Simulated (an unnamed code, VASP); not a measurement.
**One calculation of Zr2Si3, two programs**

```xyz
5
Lattice="3.8258 0.0000 0.0000 -1.9129 3.3132 0.0000 0.0000 0.0000 5.9523" Properties=species:S:1:pos:R:3 pbc="T T T"
Zr    0.0000    2.2088    1.4583
Zr    1.9129    1.1044    4.4940
Si    0.0000    0.0000    0.0000
Si    0.0000    2.2088    3.8392
Si    1.9129    1.1044    2.1131
```

Alike in both runs: task relaxation of cell and atoms; functional PBE; k mesh 6 × 6 × 4; occupations gaussian, width 0.1 eV; no spin polarisation.

|  | VASP | unnamed code |
| --- | --- | --- |
| version | VASP 6.6.1 | unnamed code |
| potentials or method | VASP PAW PBE potentials, release 64 (Zr_sv, Si) | scalar-relativistic, plane waves, PAW |
| plane-wave cutoff (eV) | 600 | 420 |
| valence electrons in the cell | 36 | 36 |

```csv
,VASP,unnamed code,unnamed code less VASP
"gap on the k mesh at the Fermi level, each at its own relaxed structure (eV)",none,none,-
relaxed volume (Å³/atom),18.80,18.78,-0.018
relaxed length of the cell vector where the two differ most in proportion (Å),7.744,7.736,-0.0085
```

A gap of «none» marks a metal or a gap that the smearing closes.

Noted on VASP's run: the volume moved by over 15 %.

Cost of the runs:

- unnamed code: 35 s of wall time on 1 thread of an Intel Xeon Platinum 8375C (Ice Lake), started by `dft run input.yaml --threads 1 --pin off --max-ram 2560MiB --backend cpu --events-out ev --progress --plain --runs-dir out`.

Each time is that of a single run on a shared host, so it is rough. The unnamed code's time covers its whole relaxation, of 13 steps. The unnamed code was a development build. These times show the scale of the cost.
